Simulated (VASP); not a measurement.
A run of VASP 6.6.1:

File INCAR:

```
SYSTEM = TaRh3
PREC = Accurate
ENCUT = 400
EDIFF = 1E-6
ISMEAR = -1
SIGMA = 0.1
LREAL = .False.
LASPH = .True.
NELM = 120
ALGO = Normal
ISIF = 2
LWAVE = .False.
LCHARG = .False.
NBANDS = 96
GGA_COMPAT = .False.
NELMDL = -8
```

Contents of KPOINTS:

```
Automatic mesh
0
Gamma
  5 5 1
  0 0.5 0
```

File POSCAR:

```
TaRh3
1.0
   -3.9790790000      0.0000000000      0.0000000000
   -0.0104640000      3.7456390000      0.0000000000
    0.0000000000      0.0000000000    -19.9026470000
Rh Ta
9 3
Direct
    0.4956340000      0.9650660000      0.8591710000
    0.5156530000      0.9135400000      0.6589480000
    0.5165450000      0.8970360000      0.4608530000
    0.0396570000      0.5142440000      0.8538340000
    0.0188390000      0.4370710000      0.6527170000
    0.9560200000      0.3948310000      0.4611770000
    0.4848300000      0.4584690000      0.9440040000
    0.4595160000      0.4496940000      0.7556990000
    0.4885240000      0.4106780000      0.5663960000
    0.0332260000      0.0148420000      0.9484330000
    0.9772240000      0.9505730000      0.7557150000
    0.0064270000      0.8837930000      0.5601810000
```

Potentials or basis: VASP PAW LDA potentials, release 64 (Rh_pv, Ta_pv).

Run with:

```console
$ cat potpaw_LDA.64/Rh_pv/POTCAR potpaw_LDA.64/Ta_pv/POTCAR > POTCAR
$ mpirun -np 1 vasp_std > vasp.out
```

Hardware: 1 thread of Intel(R) Xeon(R) Platinum 8259CL CPU @ 2.50GHz (Skylake/Cascade Lake), on a shared host.

Problem. Estimate the wall time of this run.

Solution. Run time: 9.2 min on 1 thread of Intel(R) Xeon(R) Platinum 8259CL CPU @ 2.50GHz (Skylake/Cascade Lake) (shared host), peak memory 0.35 GiB. Counts: scf iterations 33, k points 13.
